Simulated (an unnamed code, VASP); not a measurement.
**One calculation of TiSi2, two programs**

```
CELL_PARAMETERS angstrom
4.78056 0.00000 0.00000
-2.36446 4.15489 0.00000
0.00000 0.00000 24.70862
ATOMIC_POSITIONS crystal
Ti 0.25000 0.00000 0.28365
Ti 0.25000 0.50000 0.36912
Ti 0.75000 0.50000 0.45706
Ti 0.75000 0.00000 0.54294
Ti 0.25000 0.00000 0.63088
Ti 0.25000 0.50000 0.71635
Si 0.60697 0.67251 0.28380
Si 0.89303 0.32749 0.28380
Si 0.91417 0.83762 0.37044
Si 0.58583 0.16238 0.37044
Si 0.08945 0.16525 0.45697
Si 0.41055 0.83475 0.45697
Si 0.41055 0.33475 0.54303
Si 0.08945 0.66525 0.54303
Si 0.58583 0.66238 0.62956
Si 0.91417 0.33762 0.62956
Si 0.89303 0.82749 0.71620
Si 0.60697 0.17251 0.71620
```

Alike in both runs: functional PBE; k mesh 10 × 10 × 1; occupations methfessel-paxton of order 1, width 0.1 eV; no spin polarisation.

The unnamed code relaxed the structure, and its values are those at the end. VASP's run is a single point on that final structure, the one shown.

|  | VASP | unnamed code |
| --- | --- | --- |
| version | VASP 6.6.1 | unnamed code |
| potentials or method | VASP PAW PBE potentials, release 64 (Ti_sv, Si) | scalar-relativistic, plane waves, PAW |
| plane-wave cutoff (eV) | 400 | 420 |
| valence electrons in the cell | 120 | 120 |

```tsv
	VASP	unnamed code	unnamed code less VASP
gap on the k mesh at the Fermi level (eV)	none	none	-
rms of the force components (eV/Å)	0.003	0.002	-0.0010
```

A gap of «none» marks a metal or a gap that the smearing closes. With one functional, cell and mesh, what is left measures potentials, basis and numerics. The unnamed code's warnings: vacuum density over bound, xc potential rough in thin density.

How long it took:

|  | unnamed code | VASP |
| --- | --- | --- |
| wall time | 267 s | not given |
| run on | 4 threads | 1 core |
| processor | Arm Neoverse V2 | Intel Xeon Platinum 8259CL (Skylake/Cascade Lake) |
| launch command | `dft run input.yaml --threads 4 --pin off --max-ram 12288MiB --backend cpu --events-out ev --progress --plain --runs-dir out` | `mpirun -np 1 vasp_std > vasp.out` |

Each run was timed once on a shared host, so it is rough. The unnamed code's time covers its whole relaxation, of 4 steps. The unnamed code was a development build.
